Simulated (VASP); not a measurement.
GaN: relaxation of cell and atoms with LDA

Crystal: GaN.

```
CELL_PARAMETERS angstrom
3.18000 0.00000 0.00000
-1.59000 2.75396 0.00000
0.00000 0.00000 5.16600
ATOMIC_POSITIONS crystal
Ga 0.33333 0.66667 0.00000
Ga 0.66667 0.33333 0.50000
N 0.33333 0.66667 0.37500
N 0.66667 0.33333 0.87500
```

* Program: VASP 6.6.1
* Task: relaxation of cell and atoms
* Functional: LDA
* Potentials or basis: VASP PAW LDA potentials, release 64 (Ga_d, N)
* Cutoff: 600 eV
* k mesh: 8 × 8 × 4
* Occupations: gaussian, width 0.01 eV
* Spin: no spin polarisation
* Dipole correction: no
* Further INCAR settings: ALGO = Normal; EDIFF = 1e-07; IBRION = 2; EDIFFG = -0.002; NSW = 100; ISIF = 3

The relaxed volume is 11.11 Å³/atom and the relaxed cell is a = 3.157 Å, b = 3.157 Å, c = 5.147 Å, α = 90.00°, β = 90.00°, γ = 120.00°. The space group after relaxing (to 0.1 Å) is P6_3mc (No. 186), the energy gained by relaxing is 2.7 meV/atom and the ionic steps are 11. The pressure after relaxing is 0.0 GPa. The band gap on the k mesh is 2.11 eV.

Step by step:
```
step  energy change (eV)  largest force (eV/Å)  pressure (GPa)  volume (Å³)
   1              0.0000                0.1276           -3.55        45.24
   2              0.0000                0.1147            3.82        43.62
   3             -0.0109                0.0115           -0.01        44.42
   4             -0.0109                0.0089            0.08        44.40
   5             -0.0109                0.0002           -0.15        44.44
   6             -0.0109                0.0029            0.00        44.43
   7             -0.0109                0.0022           -0.03        44.43
   8             -0.0109                0.0026           -0.03        44.43
   9             -0.0109                0.0028           -0.03        44.43
  10             -0.0109                0.0004            0.02        44.42
  11             -0.0109                0.0009            0.00        44.42
```

Final structure:
```cif
data_structure
_symmetry_space_group_name_H-M 'P 1'
_symmetry_Int_Tables_number 1
_cell_length_a 3.1569
_cell_length_b 3.1569
_cell_length_c 5.1468
_cell_angle_alpha 90.000
_cell_angle_beta 90.000
_cell_angle_gamma 120.000
_cell_volume 44.42
loop_
_atom_site_label
_atom_site_type_symbol
_atom_site_fract_x
_atom_site_fract_y
_atom_site_fract_z
_atom_site_occupancy
Ga1 Ga 0.33333 0.66667 0.99930 1
Ga2 Ga 0.66667 0.33333 0.49929 1
N1 N 0.33333 0.66667 0.37571 1
N2 N 0.66667 0.33333 0.87571 1
```

Levels at points of the mesh, in eV from the valence-band top:
| k point | band 15 | band 16 | band 17 | band 18 | band 19 | band 20 | band 21 | band 22 |
| --- | --- | --- | --- | --- | --- | --- | --- | --- |
| (0.00, 0.00, 0.00) | -1.08 | -0.05 | 0.00 | 0.00 | 2.11 | 4.35 | 9.19 | 9.87 |
| (0.50, 0.00, 0.00) | -4.38 | -2.87 | -2.33 | -1.04 | 4.99 | 5.64 | 5.98 | 8.68 |
| (0.00, 0.00, 0.50) | -0.55 | -0.55 | -0.55 | -0.55 | 4.37 | 4.37 | 8.44 | 8.44 |
| (0.50, 0.00, 0.50) | -2.03 | -2.03 | -1.98 | -1.98 | 4.37 | 4.37 | 7.78 | 7.78 |

Run time: 3.1 min on 1 thread of Intel(R) Xeon(R) Processor (Emerald Rapids) (shared host), peak memory 0.18 GiB.

LDA gaps usually lie below the measured ones, often by a third to a half. LDA usually gives volumes a few per cent too small.
